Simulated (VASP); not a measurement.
# Al5GaP6 (P-4m2) in VASP: single point with r2SCAN

Aim: the single point of Al5GaP6 with r2SCAN.

Program: VASP 6.6.1. These are calculated values, not measurements. Logs are shortened: lines on timing, memory, paths and dates and some standing lists are left out, and cuts for length are marked.

## Step 1: The cell of the first run

The structure is tetragonal, space group P-4m2 (No. 115). Conventional cell: a = 3.894 Å, b = 3.894 Å, c = 16.518 Å, α = 90.00°, β = 90.00°, γ = 90.00°. Within 3.1 Å of Al (site symmetry 2mm) lie 4 P at 2.38 Å. Al (site symmetry 2mm) has 4 P at 2.38 Å within 3.2 Å. Al (site symmetry -4m2) has 4 P at 2.38 Å within 3.2 Å. Ga (site symmetry -4m2) has 4 P at 2.39 Å within 3.2 Å. P (site symmetry 2mm) has 4 Al at 2.38 Å within 3.1 Å. Within 3.2 Å of P (site symmetry 2mm) lie 4 Al at 2.38 Å. P (site symmetry 2mm) has 2 Al at 2.38 Å and 2 Ga at 2.39 Å within 3.1 Å.

## Step 2: Single point, r2SCAN

POSCAR reads:

```
Al5GaP6
1.0
    3.8944831000      0.0000000000      0.0000000000
    0.0000000000      3.8944831000      0.0000000000
    0.0000000000      0.0000000000     16.5181986000
Al Ga P
5 1 6
Direct
    0.5000000000      0.5000000000      0.8333510000
    0.0000000000      0.0000000000      0.6666940000
    0.5000000000      0.5000000000      0.5000000000
    0.0000000000      0.0000000000      0.3333060000
    0.5000000000      0.5000000000      0.1666490000
    0.0000000000      0.0000000000      0.0000000000
    0.5000000000      0.0000000000      0.7500440000
    0.0000000000      0.5000000000      0.5833440000
    0.5000000000      0.0000000000      0.4166560000
    0.0000000000      0.5000000000      0.2499560000
    0.5000000000      0.0000000000      0.0836920000
    0.0000000000      0.5000000000      0.9163080000
```

INCAR.step1 reads:

```
ALGO = Normal ; EDIFF = 1E-4
ENCUT = 520 ; GGA = PE
ISMEAR = 0 ; LASPH = True
LCHARG = False ; LREAL = False
LWAVE = True ; NBANDS = 41
NELM = 100 ; PREC = Accurate
SIGMA = 0.02
```

INCAR.step2 reads:

```
ALGO = Normal ; EDIFF = 1E-7
ENCUT = 520 ; ISIF = 2
ISMEAR = 0 ; ISTART = 1
LASPH = True ; LCHARG = False
LMIXTAU = True ; LREAL = False
LWAVE = False ; METAGGA = R2SCAN
NBANDS = 41 ; NELM = 100
PREC = Accurate ; SIGMA = 0.02
```

KPOINTS reads:

```
k-points
0
Gamma
  8 8 2
```

Potentials or basis: VASP PAW PBE potentials, release 64 (Al, Ga_d, P).

Started as:

```bash
$ cat potpaw_PBE.64/Al/POTCAR potpaw_PBE.64/Ga_d/POTCAR potpaw_PBE.64/P/POTCAR > POTCAR
$ cp INCAR.step1 INCAR
$ mpirun -np 1 vasp_std > vasp.out
$ cp INCAR.step2 INCAR
$ mpirun -np 1 vasp_std > vasp.out
```

OUTCAR:

```text
EDIFF = 1E-7
   ENCUT = 520
   ISIF = 2
   ISMEAR = 0
   ISTART = 1
   LASPH = True
   LREAL = False
   METAGGA = R2SCAN
   NELM = 100
   PREC = Accurate

 ion  position               nearest neighbor table
   1  0.500  0.500  0.833-  12 2.38  12 2.38   7 2.38   7 2.38
   2  0.000  0.000  0.667-   7 2.38   8 2.38   8 2.38   7 2.38
   3  0.500  0.500  0.500-   8 2.38   9 2.38   9 2.38   8 2.38
   4  0.000  0.000  0.333-   9 2.38  10 2.38  10 2.38   9 2.38
   5  0.500  0.500  0.167-  11 2.38  11 2.38  10 2.38  10 2.38
   6  0.000  0.000  0.000-  11 2.39  12 2.39  12 2.39  11 2.39
   7  0.500  0.000  0.750-   1 2.38   1 2.38   2 2.38   2 2.38
   8  0.000  0.500  0.583-   3 2.38   3 2.38   2 2.38   2 2.38
   9  0.500  0.000  0.417-   3 2.38   3 2.38   4 2.38   4 2.38
  10  0.000  0.500  0.250-   5 2.38   5 2.38   4 2.38   4 2.38
  11  0.500  0.000  0.084-   5 2.38   5 2.38   6 2.39   6 2.39
  12  0.000  0.500  0.916-   1 2.38   1 2.38   6 2.39   6 2.39

  LATTYP: Found a simple tetragonal cell.
 ALAT       =     3.8944831000
 C/A-ratio  =     4.2414354295

  Lattice vectors:

 A1 = (   3.8944831000,   0.0000000000,   0.0000000000)
 A2 = (   0.0000000000,   3.8944831000,   0.0000000000)
 A3 = (   0.0000000000,   0.0000000000,  16.5181986000)

Analysis of symmetry for initial positions (statically):
=====================================================================
 Subroutine PRICEL returns:
 Original cell was already a primitive cell.

 Routine SETGRP: Setting up the symmetry group for a
 simple tetragonal supercell.

 Subroutine GETGRP returns: Found  8 space group operations
 (whereof  8 operations were pure point group operations)
 out of a pool of 16 trial point group operations.

The static configuration has the point symmetry D_2d.

Analysis of symmetry for dynamics (positions and initial velocities):
=====================================================================
 Subroutine PRICEL returns:
 Original cell was already a primitive cell.

 Routine SETGRP: Setting up the symmetry group for a
 simple tetragonal supercell.

 Subroutine GETGRP returns: Found  8 space group operations
 (whereof  8 operations were pure point group operations)
 out of a pool of 16 trial point group operations.

The dynamic configuration has the point symmetry D_2d.

 Subroutine INISYM returns: Found  8 space group operations
 (whereof  8 operations are pure point group operations),
 and found     1 'primitive' translations

----------------------------------------------------------------------------------------

                                     Primitive cell

  volume of cell :     250.5315

  direct lattice vectors                    reciprocal lattice vectors
     3.894483100  0.000000000  0.000000000     0.256773486  0.000000000  0.000000000
     0.000000000  3.894483100  0.000000000     0.000000000  0.256773486  0.000000000
     0.000000000  0.000000000 16.518198600     0.000000000  0.000000000  0.060539289

  length of vectors
     3.894483100  3.894483100 16.518198600     0.256773486  0.256773486  0.060539289

  position of ions in fractional coordinates (direct lattice)
     0.500000000  0.500000000  0.833351000
     0.000000000  0.000000000  0.666694000
     0.500000000  0.500000000  0.500000000
     0.000000000  0.000000000  0.333306000
     0.500000000  0.500000000  0.166649000
     0.000000000  0.000000000  0.000000000
     0.500000000  0.000000000  0.750044000
     0.000000000  0.500000000  0.583344000
     0.500000000  0.000000000  0.416656000
     0.000000000  0.500000000  0.249956000
     0.500000000  0.000000000  0.083692000
     0.000000000  0.500000000  0.916308000

  ion indices of the primitive-cell ions
   primitive index   ion index
                 1           1
                 2           2
                 3           3
                 4           4
                 5           5
                 6           6
                 7           7
                 8           8
                 9           9
                10          10
                11          11
                12          12

----------------------------------------------------------------------------------------

 KPOINTS: k-points

Automatic generation of k-mesh.
 Grid dimensions read from file:
 generate k-points for:    8    8    2

 Generating k-lattice:

  Cartesian coordinates                     Fractional coordinates (reciprocal lattice)
     0.032096686  0.000000000  0.000000000     0.125000000  0.000000000  0.000000000
     0.000000000  0.032096686  0.000000000     0.000000000  0.125000000  0.000000000
     0.000000000  0.000000000  0.030269645     0.000000000  0.000000000  0.500000000

  Length of vectors
     0.032096686  0.032096686  0.030269645

  Shift w.r.t. Gamma in fractional coordinates (k-lattice)
     0.000000000  0.000000000  0.000000000

 Subroutine IBZKPT returns following result:
 ===========================================

 Found     30 irreducible k-points:

 Following reciprocal coordinates:
            Coordinates               Weight
  0.000000  0.000000  0.000000      1.000000
  0.125000  0.000000  0.000000      4.000000
  0.250000  0.000000  0.000000      4.000000
  0.375000  0.000000  0.000000      4.000000
  0.500000  0.000000  0.000000      2.000000
  0.125000  0.125000  0.000000      4.000000
[... 16 lines left out ...]
  0.375000  0.125000  0.500000      8.000000
  0.500000  0.125000  0.500000      4.000000
 [... further k-points ...]
   k-points           NKPTS =     30   k-points in BZ     NKDIM =     30   number of bands    NBANDS=     41
   number of dos      NEDOS =    301   number of ions     NIONS =     12
   total plane-waves  NPLWV = 113400
   dimension x,y,z NGX =    30 NGY =   30 NGZ =  126
   dimension x,y,z NGXF=    60 NGYF=   60 NGZF=  252
   ions per type =               5   1   6
   NGX,Y,Z   is equivalent  to a cutoff of  12.81, 12.81, 12.68 a.u.
   NGXF,Y,Z  is equivalent  to a cutoff of  25.61, 25.61, 25.36 a.u.
 SYSTEM =  unknown system
   PREC   = accura    normal or accurate (medium, high low for compatibility)
   ISTART =      1    job   : 0-new  1-cont  2-samecut
   ICHARG =      0    charge: 1-file 2-atom 10-const
   ISPIN  =      1    spin polarized calculation?
   LNONCOLLINEAR =      F non collinear calculations
   LSORBIT =      F    spin-orbit coupling
   LASPH  =      T    aspherical Exc in radial PAW
   ENCUT  =  520.0 eV  38.22 Ry    6.18 a.u.   7.24  7.24 30.71*2*pi/ulx,y,z
   NELM   =    100;   NELMIN=  2; NELMDL=  0     # of ELM steps
   EDIFF  = 0.1E-06   stopping-criterion for ELM
   LREAL  =      F    real-space projection
   EDIFFG = 0.1E-05   stopping-criterion for IOM
   NSW    =      0    number of steps for IOM
   IBRION =     -1    ionic relax: 0-MD 1-quasi-New 2-CG
   NFREE  =      0    steps in history (QN), initial steepest desc. (CG)
   ISIF   =      2    stress and relaxation
   ISYM   =      2    0-nonsym 1-usesym 2-fastsym
   POTIM  = 0.5000    time-step for ionic-motion
   TEBEG  =    0.0;   TEEND  =   0.0 temperature during run
   PSTRESS=    0.0 pullay stress
   NELECT =      58.0000    total number of electrons
   NUPDOWN=      -1.0000    fix difference up-down
   EMIN   =  10.00;   EMAX   =-10.00  energy-range for DOS
   EFERMI =   0.00;   METHOD = LEGACY
   ISMEAR =     0;   SIGMA  =   0.02  broadening in eV -4-tet -1-fermi 0-gaus
   EFERMI_NEDOS =   21; number of points for ismear=-14 and -15
   IALGO  =     38    algorithm
   IMIX   =      4    mixing-type and parameters
     AMIX     =   0.40;   BMIX     =  1.00
     AMIX_MAG =   1.60;   BMIX_MAG =  1.00
  volume/ion in A,a.u.               =      20.88       140.89
  Fermi-wavevector in a.u.,A,eV,Ry     =   1.005225  1.899600 13.748385  1.010478
  Thomas-Fermi vector in A             =   2.137891
   LORBIT       =      0    0 simple, 1 ext, 2 COOP (PROOUT), +10 PAW based schemes
   METAGGA = R2SCAN    functional components
   LHFCALC =     F    Hartree Fock is set to
   AEXX    =    0.0000 exact exchange contribution
   IVDW    =     0    specifies the selected vdW correction
   LEPSILON=     F    determine dielectric tensor
   LRPA    =     F    only Hartree local field effects (RPA)
 non-spin polarized calculation
 Gauss-broadening in eV      SIGMA  =   0.02
  energy-cutoff  :      520.00
  volume of cell :      250.53
 maximum number of plane-waves:      6820
 NGX is ok and might be reduce to    30

 number of electron      58.0000001 magnetization

 Free energy of the ion-electron system (eV)
  ---------------------------------------------------
  ext. energy  EPLUGINS =         0.00000000
  ---------------------------------------------------
  free energy    TOTEN  =      -107.47007768 eV

  energy without entropy =     -107.47007768  energy(sigma->0) =     -107.47007768

 E-fermi :   4.3031     XC(G=0):  -9.6741

 val. band max:        4.1820450582   @ k =   0.0000   0.0000   0.0000
 cond. band min:       6.1160091307   @ k =   0.5000   0.5000   0.0000
 fundamental gap:      1.9339640726
 Fermi energy:         4.3030508726

 k-point     1 :       0.0000    0.0000    0.0000
  band No.  band energies     occupation
      1     -10.4396      2.00000
      2     -10.3506      2.00000
      3     -10.3506      2.00000
      4     -10.2946      2.00000
      5     -10.2675      2.00000
      6      -7.8588      2.00000
[... 33 lines left out ...]
     40       8.9824      0.00000
     41       9.0891      0.00000

 k-point     2 :       0.1250    0.0000    0.0000
  band No.  band energies     occupation
      1     -10.4354      2.00000
      2     -10.3575      2.00000
      3     -10.3503      2.00000
      4     -10.2924      2.00000
      5     -10.2693      2.00000
      6      -7.7364      2.00000
[... 33 lines left out ...]
     40       9.0897      0.00000
     41       9.1042      0.00000

 k-point     3 :       0.2500    0.0000    0.0000
  band No.  band energies     occupation
      1     -10.4263      2.00000
      2     -10.3726      2.00000
      3     -10.3495      2.00000
      4     -10.2869      2.00000
      5     -10.2736      2.00000
      6      -7.3828      2.00000
[... 33 lines left out ...]
     40       9.6304      0.00000
     41       9.7680      0.00000

 k-point     4 :       0.3750    0.0000    0.0000
  band No.  band energies     occupation
      1     -10.4202      2.00000
      2     -10.3847      2.00000
      3     -10.3487      2.00000
      4     -10.2809      2.00000
      5     -10.2779      2.00000
      6      -6.8458      2.00000
[... 825 lines left out ...]
     40       9.7442      0.00000
     41       9.8443      0.00000

 k-point    23 :       0.3750    0.1250    0.5000
  band No.  band energies     occupation
      1     -10.4182      2.00000
      2     -10.3854      2.00000
      3     -10.3479      2.00000
      4     -10.2804      2.00000
      5     -10.2799      2.00000
      6      -6.6955      2.00000
[... 33 lines left out ...]
     40       9.5013      0.00000
     41       9.5816      0.00000

 k-point    24 :       0.5000    0.1250    0.5000
  band No.  band energies     occupation
      1     -10.4181      2.00000
      2     -10.3882      2.00000
      3     -10.3468      2.00000
      4     -10.2822      2.00000
      5     -10.2775      2.00000
      6      -6.2012      2.00000
[... 33 lines left out ...]
     40       9.2950      0.00000
     41       9.3615      0.00000

 [... further k-points ...]

------------------------ aborting loop because EDIFF is reached ----------------------------------------

  FORCE on cell =-STRESS in cart. coord.  units (eV):
  Direction    XX          YY          ZZ          XY          YZ          ZX
  --------------------------------------------------------------------------------------
  -------------------------------------------------------------------------------------
  Total       -2.7995770     -2.7995770     -2.8466996      0.0000000     -0.0000000     -0.0000000
  in kB      -17.9036126    -17.9036126    -18.2049671      0.0000000     -0.0000000     -0.0000000
  external PRESSURE =     -18.0040641 kB  Pullay stress =       0.0000000 kB

 VOLUME and BASIS-vectors are now :
 -----------------------------------------------------------------------------
  energy-cutoff  :      520.00
  volume of cell :      250.53
      direct lattice vectors                 reciprocal lattice vectors
     3.894483100  0.000000000  0.000000000     0.256773486  0.000000000  0.000000000
     0.000000000  3.894483100  0.000000000     0.000000000  0.256773486  0.000000000
     0.000000000  0.000000000 16.518198600     0.000000000  0.000000000  0.060539289

 POSITION                                       TOTAL-FORCE (eV/Angst)
 -----------------------------------------------------------------------------------
      1.94724      1.94724     13.76546        -0.000000     -0.000000      0.012547
      0.00000      0.00000     11.01258        -0.000000     -0.000000      0.000071
      1.94724      1.94724      8.25910        -0.000000      0.000000      0.000000
      0.00000      0.00000      5.50561        -0.000000      0.000000     -0.000071
      1.94724      1.94724      2.75274        -0.000000     -0.000000     -0.012547
      0.00000      0.00000      0.00000        -0.000000     -0.000000      0.000000
      1.94724      0.00000     12.38938         0.000000     -0.000000      0.000809
      0.00000      1.94724      9.63579         0.000000     -0.000000      0.000301
      1.94724      0.00000      6.88241         0.000000     -0.000000     -0.000301
      0.00000      1.94724      4.12882         0.000000     -0.000000     -0.000809
      1.94724      0.00000      1.38244        -0.000000     -0.000000     -0.048774
      0.00000      1.94724     15.13576        -0.000000     -0.000000      0.048774
 -----------------------------------------------------------------------------------
    total drift:                                0.000000     -0.000000      0.000000

  FREE ENERGIE OF THE ION-ELECTRON SYSTEM (eV)
  ---------------------------------------------------
  free  energy   TOTEN  =      -107.4700776832 eV

  energy  without entropy=     -107.4700776832  energy(sigma->0) =     -107.47007768
```

Wall time 21 min (1 thread of Intel Xeon Platinum 8375C at 2.90GHz (Ice Lake), shared host); peak memory 0.53 GiB.

Results:

* Free energy: -107.4701 eV
* Pressure: -1.8 GPa
* Largest force: 0.049 eV/Å
* Band gap on the k mesh: 1.93 eV (least direct gap 1.94 eV)

Forces in eV/Å, atoms in the order of the input:
```
Al   0.000  0.000  0.013
Al   0.000  0.000  0.000
Al   0.000  0.000  0.000
Al   0.000  0.000  0.000
Al   0.000  0.000 -0.013
Ga   0.000  0.000  0.000
P    0.000  0.000  0.001
P    0.000  0.000  0.000
P    0.000  0.000  0.000
P    0.000  0.000 -0.001
P    0.000  0.000 -0.049
P    0.000  0.000  0.049
```

Caveat: the PAW data sets were made with another functional, which shifts forces and pressure a little. A k mesh can miss the band edges.
